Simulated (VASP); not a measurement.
# TlAgAu2 (I-4m2) in VASP: single point with PBE

Aim: the single point of TlAgAu2 with PBE.

Program: VASP 6.6.1. These are calculated values, not measurements. Logs are shortened: lines on timing, memory, paths and dates and some standing lists are left out, and cuts for length are marked.

### Step 1. The cell of the first run

Symmetry: I-4m2, No. 119, tetragonal system. Conventional cell: a = 3.558 Å, b = 3.558 Å, c = 13.813 Å, α = 90.00°, β = 90.00°, γ = 90.00°. Ag (site symmetry -4m2) has 4 Au at 2.42 Å within 3.2 Å. Within 4.1 Å of Tl (site symmetry -4m2) lie 8 Au at 3.10 Å and 4 Tl at 3.56 Å and 4 Ag at 3.88 Å. Within 3.2 Å of Au (site symmetry 2mm) lie 2 Ag at 2.42 Å and 4 Tl at 3.10 Å.

### Step 2. Single point, PBE

The input, POSCAR:

```
TlAgAu2
1.0
    0.0000000000      3.5575290000      0.0000000000
    3.5575290000      0.0000000000      0.0000000000
    1.7787650000      1.7787650000     -6.9063260000
Ag Tl Au
1 1 2
Direct
    0.7500000000      0.2500000000      0.5000000000
    0.0000000000      0.0000000000      0.0000000000
    0.3690000000      0.3690000000      0.2620000000
    0.6310000000      0.6310000000      0.7380000000
```

The input, INCAR.step1:

```
PREC = Accurate
ENCUT = 520
EDIFF = 1E-7
ISMEAR = -1
SIGMA = 0.1
LREAL = F
LASPH = T
NELM = 80
ALGO = Normal
ISIF = 2
LWAVE = F
LCHARG = T
LMAXMIX = 4
GGA = PE
NBANDS = 31
```

The input, KPOINTS.step1:

```
regular mesh
0
Gamma
  10 10 10
```

The input, INCAR.step2:

```
PREC = Accurate
ENCUT = 520
EDIFF = 1E-7
ISMEAR = -5
SIGMA = 0.1
LREAL = F
LASPH = T
NELM = 80
ALGO = Normal
ISIF = 2
LWAVE = F
LCHARG = F
LMAXMIX = 4
GGA = PE
LORBIT = 11
NEDOS = 2001
ICHARG = 11
```

The input, KPOINTS.step2:

```
regular mesh
0
Gamma
  15 15 15
```

Potentials or basis: VASP PAW PBE potentials, release 64 (Ag, Tl_d, Au).

The run is started by

```console
$ cat potpaw_PBE.64/Ag/POTCAR potpaw_PBE.64/Tl_d/POTCAR potpaw_PBE.64/Au/POTCAR > POTCAR
$ cp INCAR.step1 INCAR
$ cp KPOINTS.step1 KPOINTS
$ mpirun -np 1 vasp_std > vasp.out
$ cp INCAR.step2 INCAR
$ cp KPOINTS.step2 KPOINTS
$ mpirun -np 1 vasp_std > vasp.out
```

OUTCAR:

```text
PREC = Accurate
   ENCUT = 520
   EDIFF = 1E-7
   ISMEAR = -5
   LREAL = F
   LASPH = T
   NELM = 80
   ISIF = 2
   GGA = PE
   LORBIT = 11
   ICHARG = 11

 ion  position               nearest neighbor table
   1  0.750  0.250  0.500-   3 2.42   4 2.42   4 2.42   3 2.42
   2  0.000  0.000  0.000-   4 3.10   3 3.10   4 3.10   3 3.10   3 3.10   4 3.10   4 3.10   3 3.10

   3  0.369  0.369  0.262-   1 2.42   1 2.42   2 3.10   2 3.10   2 3.10   2 3.10
   4  0.631  0.631  0.738-   1 2.42   1 2.42   2 3.10   2 3.10   2 3.10   2 3.10

  LATTYP: Found a body centered tetragonal cell.
 ALAT       =     3.5575290000
 C/A-ratio  =     3.8826533810

  Lattice vectors:

 A1 = (  -1.7787650000,   1.7787640000,   6.9063260000)
 A2 = (   1.7787640000,  -1.7787650000,   6.9063260000)
 A3 = (   1.7787650000,   1.7787650000,  -6.9063260000)

Analysis of symmetry for initial positions (statically):
=====================================================================
 Subroutine PRICEL returns:
 Original cell was already a primitive cell.

 Routine SETGRP: Setting up the symmetry group for a
 body centered tetragonal supercell.

 Subroutine GETGRP returns: Found  8 space group operations
 (whereof  8 operations were pure point group operations)
 out of a pool of 16 trial point group operations.

The static configuration has the point symmetry D_2d.

Analysis of symmetry for dynamics (positions and initial velocities):
=====================================================================
 Subroutine PRICEL returns:
 Original cell was already a primitive cell.

 Routine SETGRP: Setting up the symmetry group for a
 body centered tetragonal supercell.

 Subroutine GETGRP returns: Found  8 space group operations
 (whereof  8 operations were pure point group operations)
 out of a pool of 16 trial point group operations.

The dynamic configuration has the point symmetry D_2d.

 Subroutine INISYM returns: Found  8 space group operations
 (whereof  8 operations are pure point group operations),
 and found     1 'primitive' translations

----------------------------------------------------------------------------------------

                                     Primitive cell

  volume of cell :      87.4065

  direct lattice vectors                    reciprocal lattice vectors
     0.000000000  3.557529000  0.000000000     0.000000000  0.281093984  0.072397414
     3.557529000  0.000000000  0.000000000     0.281093984  0.000000000  0.072397414
     1.778765000  1.778765000 -6.906326000     0.000000000  0.000000000 -0.144794787

  length of vectors
     3.557529000  3.557529000  7.350193784     0.290267486  0.290267486  0.144794787

  position of ions in fractional coordinates (direct lattice)
     0.750000000  0.250000000  0.500000000
     0.000000000  0.000000000  0.000000000
     0.369000000  0.369000000  0.262000000
     0.631000000  0.631000000  0.738000000

  ion indices of the primitive-cell ions
   primitive index   ion index
                 1           1
                 2           2
                 3           3
                 4           4

----------------------------------------------------------------------------------------

 KPOINTS: regular mesh

Automatic generation of k-mesh.
 Grid dimensions read from file:
 generate k-points for:   15   15   15

 Generating k-lattice:

  Cartesian coordinates                     Fractional coordinates (reciprocal lattice)
     0.000000000  0.018739599  0.004826494     0.066666667  0.000000000  0.000000000
     0.018739599  0.000000000  0.004826494     0.000000000  0.066666667  0.000000000
     0.000000000  0.000000000 -0.009652986     0.000000000  0.000000000  0.066666667

  Length of vectors
     0.019351166  0.019351166  0.009652986

  Shift w.r.t. Gamma in fractional coordinates (k-lattice)
     0.000000000  0.000000000  0.000000000

 TETIRR: Found   9700 inequivalent tetrahedra from    20250

 Subroutine IBZKPT returns following result:
 ===========================================

 Found    288 irreducible k-points:

 Following reciprocal coordinates:
            Coordinates               Weight
  0.000000  0.000000  0.000000      1.000000
  0.066667  0.000000 -0.000000      8.000000
  0.133333  0.000000  0.000000      8.000000
  0.200000  0.000000 -0.000000      8.000000
  0.266667  0.000000  0.000000      8.000000
  0.333333  0.000000 -0.000000      8.000000
[... 16 lines left out ...]
  0.133333  0.133333  0.000000      8.000000
  0.200000  0.133333 -0.000000     16.000000
 [... further k-points ...]
   k-points           NKPTS =    288   k-points in BZ     NKDIM =    288   number of bands    NBANDS=     27
   number of dos      NEDOS =   2001   number of ions     NIONS =      4
   total plane-waves  NPLWV =  43904
   dimension x,y,z NGX =    28 NGY =   28 NGZ =   56
   dimension x,y,z NGXF=    56 NGYF=   56 NGZF=  112
   ions per type =               1   1   2
   NGX,Y,Z   is equivalent  to a cutoff of  13.08, 13.08, 12.67 a.u.
   NGXF,Y,Z  is equivalent  to a cutoff of  26.17, 26.17, 25.33 a.u.
 SYSTEM =  unknown system
   PREC   = accura    normal or accurate (medium, high low for compatibility)
   ISTART =      0    job   : 0-new  1-cont  2-samecut
   ICHARG =     11    charge: 1-file 2-atom 10-const
   ISPIN  =      1    spin polarized calculation?
   LNONCOLLINEAR =      F non collinear calculations
   LSORBIT =      F    spin-orbit coupling
   LASPH  =      T    aspherical Exc in radial PAW
   ENCUT  =  520.0 eV  38.22 Ry    6.18 a.u.   6.61  6.61 13.67*2*pi/ulx,y,z
   NELM   =     80;   NELMIN=  2; NELMDL=  0     # of ELM steps
   EDIFF  = 0.1E-06   stopping-criterion for ELM
   LREAL  =      F    real-space projection
   EDIFFG = 0.1E-05   stopping-criterion for IOM
   NSW    =      0    number of steps for IOM
   IBRION =     -1    ionic relax: 0-MD 1-quasi-New 2-CG
   NFREE  =      0    steps in history (QN), initial steepest desc. (CG)
   ISIF   =      2    stress and relaxation
   ISYM   =      2    0-nonsym 1-usesym 2-fastsym
   POTIM  = 0.5000    time-step for ionic-motion
   TEBEG  =    0.0;   TEEND  =   0.0 temperature during run
   PSTRESS=    0.0 pullay stress
   NELECT =      46.0000    total number of electrons
   NUPDOWN=      -1.0000    fix difference up-down
   EMIN   =  10.00;   EMAX   =-10.00  energy-range for DOS
   EFERMI =   0.00;   METHOD = LEGACY
   ISMEAR =    -5;   SIGMA  =   0.10  broadening in eV -4-tet -1-fermi 0-gaus
   EFERMI_NEDOS =   21; number of points for ismear=-14 and -15
   IALGO  =     38    algorithm
   IMIX   =      4    mixing-type and parameters
     AMIX     =   0.40;   BMIX     =  1.00
     AMIX_MAG =   1.60;   BMIX_MAG =  1.00
  volume/ion in A,a.u.               =      21.85       147.46
  Fermi-wavevector in a.u.,A,eV,Ry     =   1.321740  2.497727 23.769341  1.746997
  Thomas-Fermi vector in A             =   2.451472
   LORBIT       =     11    0 simple, 1 ext, 2 COOP (PROOUT), +10 PAW based schemes
   GGA     = PE    functional components
   LHFCALC =     F    Hartree Fock is set to
   AEXX    =    0.0000 exact exchange contribution
   IVDW    =     0    specifies the selected vdW correction
   LEPSILON=     F    determine dielectric tensor
   LRPA    =     F    only Hartree local field effects (RPA)
 non-spin polarized calculation
 Fermi weights with tetrahedron method with Bloechl corrections
  energy-cutoff  :      520.00
  volume of cell :       87.41
 maximum number of plane-waves:      2383

 number of electron      46.0000005 magnetization

 Free energy of the ion-electron system (eV)
  ---------------------------------------------------
  ext. energy  EPLUGINS =         0.00000000
  ---------------------------------------------------
  free energy    TOTEN  =        -9.06373896 eV

  energy without entropy =       -9.06373896  energy(sigma->0) =       -9.06373896

 E-fermi :   6.7302     XC(G=0): -11.0767

 val. band max:        6.8034503257   @ k =  -0.3333   0.4667   0.0667
 cond. band min:       6.5970438293   @ k =   0.4000   0.0000   0.2000
 fundamental gap:     -0.2064064964
 Fermi energy:         6.7302270601

 k-point     1 :       0.0000    0.0000    0.0000
  band No.  band energies     occupation
      1      -4.6342      2.00000
      2      -4.4497      2.00000
      3      -4.2615      2.00000
      4      -4.2615      2.00000
      5      -4.2063      2.00000
      6      -2.2252      2.00000
[... 19 lines left out ...]
     26      12.3339      0.00000
     27      12.5632      0.00000

 k-point     2 :       0.0667    0.0000   -0.0000
  band No.  band energies     occupation
      1      -4.6231      2.00000
      2      -4.4411      2.00000
      3      -4.2721      2.00000
      4      -4.2614      2.00000
      5      -4.2135      2.00000
      6      -2.1673      2.00000
[... 19 lines left out ...]
     26      12.3786      0.00000
     27      13.3181      0.00000

 k-point     3 :       0.1333    0.0000    0.0000
  band No.  band energies     occupation
      1      -4.5956      2.00000
      2      -4.4132      2.00000
      3      -4.3017      2.00000
      4      -4.2613      2.00000
      5      -4.2337      2.00000
      6      -1.9942      2.00000
[... 594 lines left out ...]
      1      -4.5439      2.00000
      2      -4.3902      2.00000
      3      -4.3066      2.00000
      4      -4.2932      2.00000
      5      -4.2638      2.00000
      6      -1.7494      2.00000
[... 19 lines left out ...]
     26      11.4599      0.00000
     27      12.9719      0.00000

 k-point    24 :       0.2000    0.1333   -0.0000
  band No.  band energies     occupation
      1      -4.5012      2.00000
      2      -4.3536      2.00000
      3      -4.3428      2.00000
      4      -4.2964      2.00000
      5      -4.2953      2.00000
      6      -1.4674      2.00000
[... 19 lines left out ...]
     26      10.7800      0.00000
     27      12.8269      0.00000

 [... further k-points ...]

------------------------ aborting loop because EDIFF is reached ----------------------------------------

  FORCE on cell =-STRESS in cart. coord.  units (eV):
  Direction    XX          YY          ZZ          XY          YZ          ZX
  --------------------------------------------------------------------------------------
  -------------------------------------------------------------------------------------
  Total        7.4103099      7.4103099     11.9492830      0.0000000     -0.0000009     -0.0000009
  in kB      135.8322769    135.8322769    219.0324478      0.0000000     -0.0000159     -0.0000159
  external PRESSURE =     163.5656672 kB  Pullay stress =       0.0000000 kB

 VOLUME and BASIS-vectors are now :
 -----------------------------------------------------------------------------
  energy-cutoff  :      520.00
  volume of cell :       87.41
      direct lattice vectors                 reciprocal lattice vectors
     0.000000000  3.557529000  0.000000000     0.000000000  0.281093984  0.072397414
     3.557529000  0.000000000  0.000000000     0.281093984  0.000000000  0.072397414
     1.778765000  1.778765000 -6.906326000     0.000000000  0.000000000 -0.144794787

 POSITION                                       TOTAL-FORCE (eV/Angst)
 -----------------------------------------------------------------------------------
      1.77876      3.55753     -3.45316         0.000000     -0.000000      0.000000
      0.00000      0.00000      0.00000         0.000000     -0.000000      0.000000
      1.77876      1.77876     -1.80946        -0.000000     -0.000000      3.570906
      3.55753      3.55753     -5.09687         0.000000      0.000000     -3.570906
 -----------------------------------------------------------------------------------
    total drift:                                0.000004     -0.000004      0.000000

  FREE ENERGIE OF THE ION-ELECTRON SYSTEM (eV)
  ---------------------------------------------------
  free  energy   TOTEN  =        -9.0637389645 eV

  energy  without entropy=       -9.0637389645  energy(sigma->0) =       -9.06373896

 total charge

# of ion       s       p       d       tot
------------------------------------------
    1        0.528   0.394   9.229  10.151
    2        1.143   0.389   9.663  11.196
    3        0.705   0.236   8.812   9.752
    4        0.705   0.236   8.812   9.752
--------------------------------------------------
tot          3.081   1.255  36.516  40.851
```

Run time: 16 min. Hardware: 1 thread of Intel Xeon 8259CL, shared host; peak memory 0.77 GiB.

What came out:

```yaml
Valence_electrons_inside_the_program's_atomic_spheres: Ag 10.15; Tl 11.20; Au 9.75
```

Caveat: spin-orbit coupling is left out, which moves the levels of the heavy elements.
